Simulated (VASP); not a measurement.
# La2SiF2 (P4/mmm) in VASP: single point with PBE

Aim: the single point of La2SiF2 with PBE.

All numbers are computed with VASP 6.6.1; they aren't measurements. Logs are shortened: lines on timing, memory, paths and dates and some standing lists are left out, and cuts for length are marked.

**1. The cell of the first run**

It takes space group P4/mmm (No. 123, tetragonal). Conventional cell: a = 6.099 Å, b = 6.099 Å, c = 4.599 Å, α = 90.00°, β = 90.00°, γ = 90.00°. La (site symmetry mmm) has 2 F at 2.30 Å and 2 Si at 3.05 Å within 3.1 Å. Si (site symmetry 4/mmm) has 4 La at 3.05 Å and 8 F at 3.82 Å within 4.0 Å. Within 3.0 Å of F (site symmetry mmm) lie 2 La at 2.30 Å.

**2. Single point, PBE**

Contents of INCAR:

```
SYSTEM = La2SiF2
PREC     = Accurate       ! precision mode
ENCUT    = 600            ! plane-wave cutoff, eV
EDIFF    = 1E-6           ! SCF threshold, eV
ISMEAR   = 0              ! smearing method
SIGMA    = 0.1            ! smearing width, eV
LREAL    = .False.        ! projectors in reciprocal space
LASPH    = .True.         ! aspherical terms in the spheres
NELM     = 200            ! most SCF steps
ALGO     = Normal         ! electronic algorithm
ISIF     = 2              ! what is computed and relaxed
LWAVE    = .False.        ! write WAVECAR
LCHARG   = .False.        ! write CHGCAR
GGA      = PE             ! functional
NBANDS   = 28             ! bands
GGA_COMPAT= .False.      
LMAXMIX  = 6              ! l up to which the mixer works
```

Contents of KPOINTS:

```
regular mesh
0
Gamma
  6 6 8
  0 0 0
```

Contents of POSCAR:

```
La2SiF2
1.0
    6.0987286680      0.0000000000      0.0000000000
    0.0000000000      6.0987286680      0.0000000000
    0.0000000000      0.0000000000      4.5993760708
La Si F
2 1 2
Direct
    0.5000000000      0.0000000000      0.5000000000
    0.0000000000      0.5000000000      0.5000000000
    0.0000000000      0.0000000000      0.5000000000
    0.5000000000      0.0000000000      0.0000000000
    0.0000000000      0.5000000000      0.0000000000
```

Potentials or basis: VASP PAW PBE potentials, release 64 (La, Si, F).

Launch:

```bash
> cat potpaw_PBE.64/La/POTCAR potpaw_PBE.64/Si/POTCAR potpaw_PBE.64/F/POTCAR > POTCAR
> mpirun -np 1 vasp_std > vasp.out
```

OUTCAR:

```text
SYSTEM = La2SiF2
   PREC = Accurate
   ENCUT = 600
   EDIFF = 1E-6
   ISMEAR = 0
   LREAL = .False.
   LASPH = .True.
   NELM = 200
   ISIF = 2
   GGA = PE

 ion  position               nearest neighbor table
   1  0.500  0.000  0.500-   4 2.30   4 2.30   3 3.05   3 3.05
   2  0.000  0.500  0.500-   5 2.30   5 2.30   3 3.05   3 3.05
   3  0.000  0.000  0.500-   1 3.05   2 3.05   2 3.05   1 3.05
   4  0.500  0.000  0.000-   1 2.30   1 2.30
   5  0.000  0.500  0.000-   2 2.30   2 2.30

  LATTYP: Found a simple tetragonal cell.
 ALAT       =     6.0987286680
 C/A-ratio  =     0.7541532541

  Lattice vectors:

 A1 = (   6.0987286680,   0.0000000000,   0.0000000000)
 A2 = (   0.0000000000,   6.0987286680,   0.0000000000)
 A3 = (   0.0000000000,   0.0000000000,   4.5993760708)

Analysis of symmetry for initial positions (statically):
=====================================================================
 Subroutine PRICEL returns:
 Original cell was already a primitive cell.

 Routine SETGRP: Setting up the symmetry group for a
 simple tetragonal supercell.

 Subroutine GETGRP returns: Found 16 space group operations
 (whereof 16 operations were pure point group operations)
 out of a pool of 16 trial point group operations.

The static configuration has the point symmetry D_4h.

Analysis of symmetry for dynamics (positions and initial velocities):
=====================================================================
 Subroutine PRICEL returns:
 Original cell was already a primitive cell.

 Routine SETGRP: Setting up the symmetry group for a
 simple tetragonal supercell.

 Subroutine GETGRP returns: Found 16 space group operations
 (whereof 16 operations were pure point group operations)
 out of a pool of 16 trial point group operations.

The dynamic configuration has the point symmetry D_4h.

 Subroutine INISYM returns: Found 16 space group operations
 (whereof 16 operations are pure point group operations),
 and found     1 'primitive' translations

----------------------------------------------------------------------------------------

                                     Primitive cell

  volume of cell :     171.0715

  direct lattice vectors                    reciprocal lattice vectors
     6.098728668  0.000000000  0.000000000     0.163968600  0.000000000  0.000000000
     0.000000000  6.098728668  0.000000000     0.000000000  0.163968600  0.000000000
     0.000000000  0.000000000  4.599376071     0.000000000  0.000000000  0.217420795

  length of vectors
     6.098728668  6.098728668  4.599376071     0.163968600  0.163968600  0.217420795

  position of ions in fractional coordinates (direct lattice)
     0.500000000  0.000000000  0.500000000
     0.000000000  0.500000000  0.500000000
     0.000000000  0.000000000  0.500000000
     0.500000000  0.000000000  0.000000000
     0.000000000  0.500000000  0.000000000

  ion indices of the primitive-cell ions
   primitive index   ion index
                 1           1
                 2           2
                 3           3
                 4           4
                 5           5

----------------------------------------------------------------------------------------

 KPOINTS: regular mesh

Automatic generation of k-mesh.
 Grid dimensions read from file:
 generate k-points for:    6    6    8

 Generating k-lattice:

  Cartesian coordinates                     Fractional coordinates (reciprocal lattice)
     0.027328100  0.000000000  0.000000000     0.166666667  0.000000000  0.000000000
     0.000000000  0.027328100  0.000000000     0.000000000  0.166666667  0.000000000
     0.000000000  0.000000000  0.027177599     0.000000000  0.000000000  0.125000000

  Length of vectors
     0.027328100  0.027328100  0.027177599

  Shift w.r.t. Gamma in fractional coordinates (k-lattice)
     0.000000000  0.000000000  0.000000000

 Subroutine IBZKPT returns following result:
 ===========================================

 Found     50 irreducible k-points:

 Following reciprocal coordinates:
            Coordinates               Weight
  0.000000  0.000000  0.000000      1.000000
  0.166667  0.000000  0.000000      4.000000
  0.333333  0.000000  0.000000      4.000000
  0.500000  0.000000  0.000000      2.000000
  0.166667  0.166667  0.000000      4.000000
  0.333333  0.166667  0.000000      8.000000
[... 16 lines left out ...]
  0.333333  0.000000  0.250000      8.000000
  0.500000  0.000000  0.250000      4.000000
 [... further k-points ...]
   k-points           NKPTS =     50   k-points in BZ     NKDIM =     50   number of bands    NBANDS=     28
   number of dos      NEDOS =    301   number of ions     NIONS =      5
   total plane-waves  NPLWV = 100000
   dimension x,y,z NGX =    50 NGY =   50 NGZ =   40
   dimension x,y,z NGXF=   100 NGYF=  100 NGZF=   80
   ions per type =               2   1   2
   NGX,Y,Z   is equivalent  to a cutoff of  13.63, 13.63, 14.46 a.u.
   NGXF,Y,Z  is equivalent  to a cutoff of  27.26, 27.26, 28.92 a.u.
 SYSTEM =  La2SiF2
   PREC   = accura    normal or accurate (medium, high low for compatibility)
   ISTART =      0    job   : 0-new  1-cont  2-samecut
   ICHARG =      2    charge: 1-file 2-atom 10-const
   ISPIN  =      1    spin polarized calculation?
   LNONCOLLINEAR =      F non collinear calculations
   LSORBIT =      F    spin-orbit coupling
   LASPH  =      T    aspherical Exc in radial PAW
   ENCUT  =  600.0 eV  44.10 Ry    6.64 a.u.  12.18 12.18  9.19*2*pi/ulx,y,z
   NELM   =    200;   NELMIN=  2; NELMDL= -5     # of ELM steps
   EDIFF  = 0.1E-05   stopping-criterion for ELM
   LREAL  =      F    real-space projection
   EDIFFG = 0.1E-04   stopping-criterion for IOM
   NSW    =      0    number of steps for IOM
   IBRION =     -1    ionic relax: 0-MD 1-quasi-New 2-CG
   NFREE  =      0    steps in history (QN), initial steepest desc. (CG)
   ISIF   =      2    stress and relaxation
   ISYM   =      2    0-nonsym 1-usesym 2-fastsym
   POTIM  = 0.5000    time-step for ionic-motion
   TEBEG  =    0.0;   TEEND  =   0.0 temperature during run
   PSTRESS=    0.0 pullay stress
   NELECT =      40.0000    total number of electrons
   NUPDOWN=      -1.0000    fix difference up-down
   EMIN   =  10.00;   EMAX   =-10.00  energy-range for DOS
   EFERMI =   0.00;   METHOD = LEGACY
   ISMEAR =     0;   SIGMA  =   0.10  broadening in eV -4-tet -1-fermi 0-gaus
   EFERMI_NEDOS =   21; number of points for ismear=-14 and -15
   IALGO  =     38    algorithm
   IMIX   =      4    mixing-type and parameters
     AMIX     =   0.40;   BMIX     =  1.00
     AMIX_MAG =   1.60;   BMIX_MAG =  1.00
  volume/ion in A,a.u.               =      34.21       230.89
  Fermi-wavevector in a.u.,A,eV,Ry     =   1.008561  1.905905 13.839791  1.017196
  Thomas-Fermi vector in A             =   2.141436
   LORBIT       =      0    0 simple, 1 ext, 2 COOP (PROOUT), +10 PAW based schemes
   GGA     = PE    functional components
   LHFCALC =     F    Hartree Fock is set to
   AEXX    =    0.0000 exact exchange contribution
   IVDW    =     0    specifies the selected vdW correction
   LEPSILON=     F    determine dielectric tensor
   LRPA    =     F    only Hartree local field effects (RPA)
 non-spin polarized calculation
 Gauss-broadening in eV      SIGMA  =   0.10
  energy-cutoff  :      600.00
  volume of cell :      171.07
 maximum number of plane-waves:      5764
 NGX is ok and might be reduce to    50

 number of electron      39.9999986 magnetization

 Free energy of the ion-electron system (eV)
  ---------------------------------------------------
  ext. energy  EPLUGINS =         0.00000000
  ---------------------------------------------------
  free energy    TOTEN  =       -27.95206546 eV

  energy without entropy =      -27.93052457  energy(sigma->0) =      -27.94129502

 E-fermi :   3.2785     XC(G=0):  -7.5545

 val. band max:        3.2611472955   @ k =   0.3333   0.0000   0.2500
 cond. band min:       3.2800213611   @ k =   0.5000   0.3333   0.1250
 fundamental gap:      0.0188740656
 Fermi energy:         3.2785228123

 k-point     1 :       0.0000    0.0000    0.0000
  band No.  band energies     occupation
      1     -29.9141      2.00000
      2     -29.8906      2.00000
      3     -21.3189      2.00000
      4     -21.3130      2.00000
      5     -14.0452      2.00000
      6     -14.0120      2.00000
[... 20 lines left out ...]
     27       5.0700      0.00000
     28       5.0894      0.00000

 k-point     2 :       0.1667    0.0000    0.0000
  band No.  band energies     occupation
      1     -29.9125      2.00000
      2     -29.8922      2.00000
      3     -21.3185      2.00000
      4     -21.3134      2.00000
      5     -14.0429      2.00000
      6     -14.0142      2.00000
[... 20 lines left out ...]
     27       5.0468      0.00000
     28       5.0587      0.00000

 k-point     3 :       0.3333    0.0000    0.0000
  band No.  band energies     occupation
      1     -29.9081      2.00000
      2     -29.8964      2.00000
      3     -21.3174      2.00000
      4     -21.3145      2.00000
      5     -14.0367      2.00000
      6     -14.0201      2.00000
[... 20 lines left out ...]
     27       5.0076      0.00000
     28       5.0565      0.00000

 k-point     4 :       0.5000    0.0000    0.0000
  band No.  band energies     occupation
      1     -29.9023      2.00000
      2     -29.9022      2.00000
      3     -21.3159      2.00000
      4     -21.3159      2.00000
      5     -14.0284      2.00000
      6     -14.0282      2.00000
[... 578 lines left out ...]
     27       4.9924      0.00000
     28       5.0216      0.00000

 k-point    23 :       0.3333    0.0000    0.2500
  band No.  band energies     occupation
      1     -29.8822      2.00000
      2     -29.8705      2.00000
      3     -21.5631      2.00000
      4     -21.5594      2.00000
      5     -13.6842      2.00000
      6     -13.6806      2.00000
[... 20 lines left out ...]
     27       4.9732      0.00000
     28       5.0308      0.00000

 k-point    24 :       0.5000    0.0000    0.2500
  band No.  band energies     occupation
      1     -29.8764      2.00000
      2     -29.8762      2.00000
      3     -21.5613      2.00000
      4     -21.5612      2.00000
      5     -13.6740      2.00000
      6     -13.6700      2.00000
[... 20 lines left out ...]
     27       4.9482      0.00000
     28       5.0156      0.00000

 [... further k-points ...]
[... 5 lines left out ...]
  --------------------------------------------------------------------------------------
  -------------------------------------------------------------------------------------
  Total       -0.1439320     -0.1439320     -0.2496116      0.0000000      0.0000000      0.0000000
  in kB       -1.3480016     -1.3480016     -2.3377483      0.0000000      0.0000000      0.0000000
  external PRESSURE =      -1.6779172 kB  Pullay stress =       0.0000000 kB

 VOLUME and BASIS-vectors are now :
 -----------------------------------------------------------------------------
  energy-cutoff  :      600.00
  volume of cell :      171.07
      direct lattice vectors                 reciprocal lattice vectors
     6.098728668  0.000000000  0.000000000     0.163968600  0.000000000  0.000000000
     0.000000000  6.098728668  0.000000000     0.000000000  0.163968600  0.000000000
     0.000000000  0.000000000  4.599376071     0.000000000  0.000000000  0.217420795

 POSITION                                       TOTAL-FORCE (eV/Angst)
 -----------------------------------------------------------------------------------
      3.04936      0.00000      2.29969         0.000000      0.000000      0.000000
      0.00000      3.04936      2.29969         0.000000      0.000000      0.000000
      0.00000      0.00000      2.29969         0.000000      0.000000      0.000000
      3.04936      0.00000      0.00000         0.000000      0.000000      0.000000
      0.00000      3.04936      0.00000         0.000000      0.000000      0.000000
 -----------------------------------------------------------------------------------
    total drift:                                0.000000      0.000000     -0.000000

  FREE ENERGIE OF THE ION-ELECTRON SYSTEM (eV)
  ---------------------------------------------------
  free  energy   TOTEN  =       -27.9520654637 eV

  energy  without entropy=      -27.9305245739  energy(sigma->0) =      -27.94129502
```

Run time: 7.2 min. Hardware: 1 thread of Intel Xeon (Emerald Rapids), shared host; peak memory 0.51 GiB.

What came out:

```yaml
Free_energy: -27.9521 eV
Pressure: -0.2 GPa
Band_gap_on_the_k_mesh: zero (bands 20 and 21 overlap by 0.26 eV)
```

Levels at points of the mesh, in eV from the Fermi level:
| k point | band 17 | band 18 | band 19 | band 20 | band 21 | band 22 | band 23 | band 24 |
| --- | --- | --- | --- | --- | --- | --- | --- | --- |
| (0.00, 0.00, 0.00) | -5.32 | -1.11 | -0.07 | 0.14 | 0.14 | 0.86 | 1.63 | 1.63 |
| (0.50, 0.00, 0.00) | -5.32 | -1.76 | -0.42 | -0.12 | 0.41 | 0.78 | 1.16 | 1.52 |
| (0.50, 0.50, 0.00) | -5.32 | -2.05 | -2.05 | 0.02 | 0.90 | 1.02 | 1.02 | 1.48 |
| (0.00, 0.00, 0.50) | -6.03 | -0.61 | -0.51 | 0.13 | 0.31 | 0.31 | 1.44 | 1.61 |
| (0.50, 0.00, 0.50) | -6.04 | -1.50 | -0.56 | -0.22 | 0.42 | 0.98 | 1.39 | 1.40 |
| (0.50, 0.50, 0.50) | -5.49 | -1.81 | -1.81 | -0.55 | 1.26 | 1.26 | 1.41 | 1.50 |

Caveat: semilocal functionals underestimate gaps, and a narrow one can read as zero; spin-orbit coupling is left out, which moves the levels of the heavy elements.
